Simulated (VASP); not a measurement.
# K2TiH6 (P-3m1) in VASP: single point with r2SCAN

Aim: the single point of K2TiH6 with r2SCAN.

All numbers are computed with VASP 6.6.1; they aren't measurements. Logs are shortened: lines on timing, memory, paths and dates and some standing lists are left out, and cuts for length are marked.

**1. The cell of the first run**

Symmetry: P-3m1, No. 164, trigonal system. Conventional cell: a = 5.375 Å, b = 5.375 Å, c = 4.371 Å, α = 90.00°, β = 90.00°, γ = 120.00°. Within 3.6 Å of K (site symmetry 3m) lie 12 H at 2.64 to 2.85 Å and 3 Ti at 3.38 Å and 3 K at 3.53 Å. Ti (site symmetry -3m) has 6 H at 1.74 Å within 2.3 Å. Within 2.3 Å of H (site symmetry m) lie 1 Ti at 1.74 Å.

**2. Single point, r2SCAN**

File POSCAR:

```
K2TiH6
1.0
    2.6877370000      4.6552950000      0.0000000000
   -2.6877370000      4.6552950000      0.0000000000
    0.0000000000      0.0000000000      4.3708410000
K Ti H
2 1 6
Direct
    0.3333300000      0.3333400000      0.6925400000
    0.6666700000      0.6666600000      0.3074600000
    0.0000000000      0.0000000000      0.0000000000
    0.1554900000      0.1555000000      0.2223700000
    0.6890100000      0.1554900000      0.2223700000
    0.1555000000      0.6890100000      0.2223700000
    0.3109900000      0.8445000000      0.7776300000
    0.8445000000      0.8445100000      0.7776300000
    0.8445100000      0.3109900000      0.7776300000
```

File INCAR.step1:

```
PREC = Accurate
ENCUT = 550
ISMEAR = 0
SIGMA = 0.0357
LREAL = False
LASPH = True
NELM = 120
NBANDS = 28
NELECT = 37.0
ISYM = -1
GGA = PE
ALGO = Normal
EDIFF = 1E-5
LWAVE = True
LCHARG = False
GGA_COMPAT = False
KPAR = 1
```

File INCAR.step2:

```
PREC = Accurate
ENCUT = 550
EDIFF = 1E-6
ISMEAR = 0
SIGMA = 0.0357
LREAL = False
LASPH = True
NELM = 120
ALGO = Normal
ISIF = 2
LWAVE = False
LCHARG = False
METAGGA = R2SCAN
LMIXTAU = True
NBANDS = 28
NELECT = 37.0
ISYM = -1
ISTART = 1
GGA_COMPAT = False
KPAR = 1
```

File KPOINTS:

```
explicit points
63
Reciprocal
  0.10000000   0.10000000   0.10000000 2
  0.10000000   0.10000000   0.30000000 2
  0.10000000   0.10000000   0.50000000 2
  0.10000000   0.10000000   0.70000000 2
  0.10000000   0.10000000   0.90000000 2
  0.10000000   0.30000000   0.10000000 2
  0.10000000   0.30000000   0.30000000 2
  0.10000000   0.30000000   0.50000000 2
  0.10000000   0.30000000   0.70000000 2
  0.10000000   0.30000000   0.90000000 2
  0.10000000   0.50000000   0.10000000 2
  0.10000000   0.50000000   0.30000000 2
  0.10000000   0.50000000   0.50000000 2
  0.10000000   0.50000000   0.70000000 2
  0.10000000   0.50000000   0.90000000 2
  0.10000000   0.70000000   0.10000000 2
  0.10000000   0.70000000   0.30000000 2
  0.10000000   0.70000000   0.50000000 2
  0.10000000   0.70000000   0.70000000 2
  0.10000000   0.70000000   0.90000000 2
  0.10000000   0.90000000   0.10000000 2
  0.10000000   0.90000000   0.30000000 2
  0.10000000   0.90000000   0.50000000 2
  0.10000000   0.90000000   0.70000000 2
  0.10000000   0.90000000   0.90000000 2
  0.30000000   0.10000000   0.10000000 2
  0.30000000   0.10000000   0.30000000 2
  0.30000000   0.10000000   0.50000000 2
  0.30000000   0.10000000   0.70000000 2
  0.30000000   0.10000000   0.90000000 2
  0.30000000   0.30000000   0.10000000 2
  0.30000000   0.30000000   0.30000000 2
  0.30000000   0.30000000   0.50000000 2
  0.30000000   0.30000000   0.70000000 2
  0.30000000   0.30000000   0.90000000 2
  0.30000000   0.50000000   0.10000000 2
  0.30000000   0.50000000   0.30000000 2
  0.30000000   0.50000000   0.50000000 2
  0.30000000   0.50000000   0.70000000 2
  0.30000000   0.50000000   0.90000000 2
  0.30000000   0.70000000   0.10000000 2
  0.30000000   0.70000000   0.30000000 2
  0.30000000   0.70000000   0.50000000 2
  0.30000000   0.70000000   0.70000000 2
  0.30000000   0.70000000   0.90000000 2
  0.30000000   0.90000000   0.10000000 2
  0.30000000   0.90000000   0.30000000 2
  0.30000000   0.90000000   0.50000000 2
  0.30000000   0.90000000   0.70000000 2
  0.30000000   0.90000000   0.90000000 2
  0.50000000   0.10000000   0.10000000 2
  0.50000000   0.10000000   0.30000000 2
  0.50000000   0.10000000   0.50000000 2
  0.50000000   0.10000000   0.70000000 2
  0.50000000   0.10000000   0.90000000 2
  0.50000000   0.30000000   0.10000000 2
  0.50000000   0.30000000   0.30000000 2
  0.50000000   0.30000000   0.50000000 2
  0.50000000   0.30000000   0.70000000 2
  0.50000000   0.30000000   0.90000000 2
  0.50000000   0.50000000   0.10000000 2
  0.50000000   0.50000000   0.30000000 2
  0.50000000   0.50000000   0.50000000 1
```

Potentials or basis: VASP PAW PBE potentials, release 64 (K_sv, Ti_sv, H).

Command:

```console
$ cat potpaw_PBE.64/K_sv/POTCAR potpaw_PBE.64/Ti_sv/POTCAR potpaw_PBE.64/H/POTCAR > POTCAR
$ cp INCAR.step1 INCAR
$ mpirun -np 4 vasp_std > vasp.out
$ cp INCAR.step2 INCAR
$ mpirun -np 4 vasp_std > vasp.out
```

OUTCAR:

```text
PREC = Accurate
   ENCUT = 550
   EDIFF = 1E-6
   ISMEAR = 0
   LREAL = False
   LASPH = True
   NELM = 120
   ISIF = 2
   METAGGA = R2SCAN
   NELECT = 37.0
   ISYM = -1
   ISTART = 1

 ion  position               nearest neighbor table
   1  0.333  0.333  0.693-   2 3.53   2 3.53   2 3.53
   2  0.667  0.667  0.307-   1 3.53   1 3.53   1 3.53
   3  0.000  0.000  0.000-   4 1.74   8 1.74   5 1.74   9 1.74   6 1.74   7 1.74
   4  0.155  0.156  0.222-   3 1.74
   5  0.689  0.155  0.222-   3 1.74
   6  0.156  0.689  0.222-   3 1.74
   7  0.311  0.844  0.778-   3 1.74
   8  0.844  0.845  0.778-   3 1.74
   9  0.845  0.311  0.778-   3 1.74

IMPORTANT INFORMATION: All symmetrisations will be switched off!
NOSYMM: (Re-)initialisation of all symmetry stuff for point group C_1.

----------------------------------------------------------------------------------------

                                     Primitive cell

  volume of cell :     109.3777

  direct lattice vectors                    reciprocal lattice vectors
     2.687737000  4.655295000  0.000000000     0.186030106  0.107404579  0.000000000
    -2.687737000  4.655295000  0.000000000    -0.186030106  0.107404579  0.000000000
     0.000000000  0.000000000  4.370841000     0.000000000  0.000000000  0.228788922

  length of vectors
     5.375472232  5.375472232  4.370841000     0.214809088  0.214809088  0.228788922

  position of ions in fractional coordinates (direct lattice)
     0.333330000  0.333340000  0.692540000
     0.666670000  0.666660000  0.307460000
     0.000000000  0.000000000  0.000000000
     0.155490000  0.155500000  0.222370000
     0.689010000  0.155490000  0.222370000
     0.155500000  0.689010000  0.222370000
     0.310990000  0.844500000  0.777630000
     0.844500000  0.844510000  0.777630000
     0.844510000  0.310990000  0.777630000

  ion indices of the primitive-cell ions
   primitive index   ion index
                 1           1
                 2           2
                 3           3
                 4           4
                 5           5
                 6           6
                 7           7
                 8           8
                 9           9

----------------------------------------------------------------------------------------

 KPOINTS: explicit points

Read explicit list of k-points.

[... 46 lines left out ...]
   NELM   =    120;   NELMIN=  2; NELMDL=  0     # of ELM steps
   EDIFF  = 0.1E-05   stopping-criterion for ELM
   LREAL  =      F    real-space projection
   EDIFFG = 0.1E-04   stopping-criterion for IOM
   NSW    =      0    number of steps for IOM
   IBRION =     -1    ionic relax: 0-MD 1-quasi-New 2-CG
   NFREE  =      0    steps in history (QN), initial steepest desc. (CG)
   ISIF   =      2    stress and relaxation
   ISYM   =     -1    0-nonsym 1-usesym 2-fastsym
   POTIM  = 0.5000    time-step for ionic-motion
   TEBEG  =    0.0;   TEEND  =   0.0 temperature during run
   PSTRESS=    0.0 pullay stress
   NELECT =      37.0000    total number of electrons
   NUPDOWN=      -1.0000    fix difference up-down
   EMIN   =  10.00;   EMAX   =-10.00  energy-range for DOS
   EFERMI =   0.00;   METHOD = LEGACY
   ISMEAR =     0;   SIGMA  =   0.04  broadening in eV -4-tet -1-fermi 0-gaus
   EFERMI_NEDOS =   21; number of points for ismear=-14 and -15
   IALGO  =     38    algorithm
   IMIX   =      4    mixing-type and parameters
     AMIX     =   0.40;   BMIX     =  1.00
     AMIX_MAG =   1.60;   BMIX_MAG =  1.00
  volume/ion in A,a.u.               =      12.15        82.01
  Fermi-wavevector in a.u.,A,eV,Ry     =   1.140685  2.155582 17.703389  1.301162
  Thomas-Fermi vector in A             =   2.277387
   LORBIT       =      0    0 simple, 1 ext, 2 COOP (PROOUT), +10 PAW based schemes
   METAGGA = R2SCAN    functional components
   LHFCALC =     F    Hartree Fock is set to
   AEXX    =    0.0000 exact exchange contribution
   IVDW    =     0    specifies the selected vdW correction
   LEPSILON=     F    determine dielectric tensor
   LRPA    =     F    only Hartree local field effects (RPA)
 non-spin polarized calculation
 Gauss-broadening in eV      SIGMA  =   0.04
  energy-cutoff  :      550.00
  volume of cell :      109.38
 maximum number of plane-waves:      3222
 NGX is ok and might be reduce to    42

 number of electron      36.9999999 magnetization

 Free energy of the ion-electron system (eV)
  ---------------------------------------------------
  ext. energy  EPLUGINS =         0.00000000
  ---------------------------------------------------
  free energy    TOTEN  =       -44.45961376 eV

  energy without entropy =      -44.45273859  energy(sigma->0) =      -44.45617617

 E-fermi :   2.3053     XC(G=0):  -9.3010

 val. band max:        2.3049715598   @ k =   0.1000   0.3000   0.5000
 cond. band min:       2.3056641441   @ k =   0.5000   0.3000   0.1000
 fundamental gap:      0.0006925844
 Fermi energy:         2.3052962826

 k-point     1 :       0.1000    0.1000    0.1000
  band No.  band energies     occupation
      1     -57.6288      2.00000
      2     -32.9306      2.00000
      3     -32.9262      2.00000
      4     -32.7570      2.00000
      5     -30.6171      2.00000
      6     -30.5398      2.00000
[... 733 lines left out ...]
     27       8.1689      0.00000
     28       8.3078      0.00000

 [... further k-points ...]
[... 5 lines left out ...]
  --------------------------------------------------------------------------------------
  -------------------------------------------------------------------------------------
  Total       10.6492087     10.6630925      8.5962024     -0.0000515      0.0001384     -0.0000606
  in kB      155.9907832    156.1941545    125.9181205     -0.0007546      0.0020269     -0.0008879
  external PRESSURE =     146.0343527 kB  Pullay stress =       0.0000000 kB

 VOLUME and BASIS-vectors are now :
 -----------------------------------------------------------------------------
  energy-cutoff  :      550.00
  volume of cell :      109.38
      direct lattice vectors                 reciprocal lattice vectors
     2.687737000  4.655295000  0.000000000     0.186030106  0.107404579  0.000000000
    -2.687737000  4.655295000  0.000000000    -0.186030106  0.107404579  0.000000000
     0.000000000  0.000000000  4.370841000     0.000000000  0.000000000  0.228788922

 POSITION                                       TOTAL-FORCE (eV/Angst)
 -----------------------------------------------------------------------------------
     -0.00003      3.10355      3.02698         0.000097     -0.000215      0.012560
      0.00003      6.20704      1.34386        -0.000097      0.000215     -0.012560
      0.00000      0.00000      0.00000         0.000004     -0.000001      0.000000
     -0.00003      1.44775      0.97194         0.000017      0.846443      0.324824
      1.43396      3.93140      0.97194        -0.732730     -0.424332      0.323659
     -1.43393      3.93144      0.97194         0.732715     -0.424342      0.323648
     -1.43393      5.37915      3.39890         0.732718      0.424352     -0.323659
     -0.00003      7.86284      3.39890         0.000004     -0.846443     -0.324824
      1.43396      5.37919      3.39890        -0.732728      0.424323     -0.323648
 -----------------------------------------------------------------------------------
    total drift:                                0.000002     -0.000001      0.000000

  FREE ENERGIE OF THE ION-ELECTRON SYSTEM (eV)
  ---------------------------------------------------
  free  energy   TOTEN  =       -44.4596137611 eV

  energy  without entropy=      -44.4527385871  energy(sigma->0) =      -44.45617617
```

Wall time 6.2 min (4 MPI ranks of Intel Xeon Platinum 8375C at 2.90GHz (Ice Lake), shared host); peak memory 0.23 GiB.

What came out:

| Quantity | Value |
| --- | --- |
| Free energy | -44.4596 eV |
| Largest force | 0.907 eV/Å |

Forces in eV/Å, atoms in the order of the input:
```
K    0.000  0.000  0.013
K    0.000  0.000 -0.013
Ti   0.000  0.000  0.000
H    0.000  0.846  0.325
H   -0.733 -0.424  0.324
H    0.733 -0.424  0.324
H    0.733  0.424 -0.324
H    0.000 -0.846 -0.325
H   -0.733  0.424 -0.324
```

Caveat: the cell carries a net charge on a neutralising background, which shifts energy and pressure; the cell is charged against a uniform background, so pressure and absolute levels hang on convention; the PAW data sets were made with another functional, which shifts forces and pressure a little; an odd number of electrons without spin polarisation forces a metal; a magnetic or distorted state may lie lower.
